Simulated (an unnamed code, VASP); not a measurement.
One calculation of Ge6MoW2, two programs

File INCAR:

```
SYSTEM = Ge6MoW2
PREC = Accurate ; ENCUT = 520
EDIFF = 1E-6 ; ISMEAR = 0
SIGMA = 0.1 ; LREAL = .False.
LASPH = .True. ; NELM = 80
ALGO = Normal ; ISIF = 2
LWAVE = .False. ; LCHARG = .False.
GGA = PE ; NBANDS = 73
KPAR = 4
```

The input KPOINTS:

```
regular mesh
0
Gamma
  8 8 8
  0 0 0
```

Contents of POSCAR:

```
Ge6MoW2
1.0
   -1.6705309000      1.6705309000     12.4319686000
    1.6705309000     -1.6705309000     12.4319686000
    1.6705309000      1.6705309000    -12.4319686000
Ge Mo W
6 1 2
Direct
    0.7792300000      0.7792300000      0.0000000000
    0.4461980000      0.4461980000      0.0000000000
    0.1123540000      0.1123540000      0.0000000000
    0.8876460000      0.8876460000      0.0000000000
    0.5538020000      0.5538020000      0.0000000000
    0.2207700000      0.2207700000      0.0000000000
    0.0000000000      0.0000000000      0.0000000000
    0.6667670000      0.6667670000      0.0000000000
    0.3332330000      0.3332330000      0.0000000000
```

Input for the unnamed code:

```yaml
crystal:
  lattice:
    - [-1.6705309, 1.6705309, 12.4319686]
    - [1.6705309, -1.6705309, 12.4319686]
    - [1.6705309, 1.6705309, -12.4319686]
  atoms:
    - { symbol: Ge, position: [0.77923, 0.77923, 0.0] }
    - { symbol: Ge, position: [0.446198, 0.446198, 0.0] }
    - { symbol: Ge, position: [0.112354, 0.112354, 0.0] }
    - { symbol: Ge, position: [0.887646, 0.887646, 0.0] }
    - { symbol: Ge, position: [0.553802, 0.553802, 0.0] }
    - { symbol: Ge, position: [0.22077, 0.22077, 0.0] }
    - { symbol: Mo, position: [0.0, 0.0, 0.0] }
    - { symbol: W, position: [0.666767, 0.666767, 0.0] }
    - { symbol: W, position: [0.333233, 0.333233, 0.0] }
basis:
  ecutwfc: 420
kpoints:
  mp_grid: { grid: [8, 8, 8] }
hamiltonian:
  xc: pbe
scf:
  occupations: { method: gaussian, width: 0.1 }
  lower_state_search: "off"
output:
  forces: true
  stress: true
  eigenvalues: true
```

Alike in both runs: task single point; functional PBE; k mesh 8 × 8 × 8; occupations gaussian, width 0.1 eV; no spin polarisation.

|  | VASP | unnamed code |
| --- | --- | --- |
| version | VASP 6.6.1 | unnamed code |
| potentials or method | VASP PAW PBE potentials, release 64 (Ge_d, Mo_sv, W_sv) | scalar-relativistic, plane waves, PAW |
| plane-wave cutoff (eV) | 520 | 420 |
| valence electrons in the cell | 126 | 126 |

|  | VASP | unnamed code | unnamed code less VASP |
| --- | --- | --- | --- |
| gap on the k mesh at the Fermi level (eV) | none | none | - |
| pressure (GPa) | 0.1 | 0.0 | -0.18 |
| traceless stress, the component that is largest in VASP (GPa) | -0.23 | -0.25 | -0.017 |
| rms of the force components (eV/Å) | 0.010 | 0.013 | +0.0028 |

Atom by atom the forces differ by 0.003 eV/Å (rms over components). A gap of «none» marks a metal or a gap that the smearing closes. The functional is the same, so the differences come from potentials, cutoffs and numerics.

Spin-orbit coupling is off throughout.

Cost of the runs:

- unnamed code: 8.3 s of wall time on 4 threads of an Arm Neoverse V2, started by `dft run input.yaml --threads 4 --pin off --max-ram 8192MiB --backend cpu --events-out ev --progress --plain --runs-dir out`.

Each time is that of a single run on a shared host, so it is rough. A time includes anything else that the run computed. The unnamed code was a development build. These times show the scale of the cost.
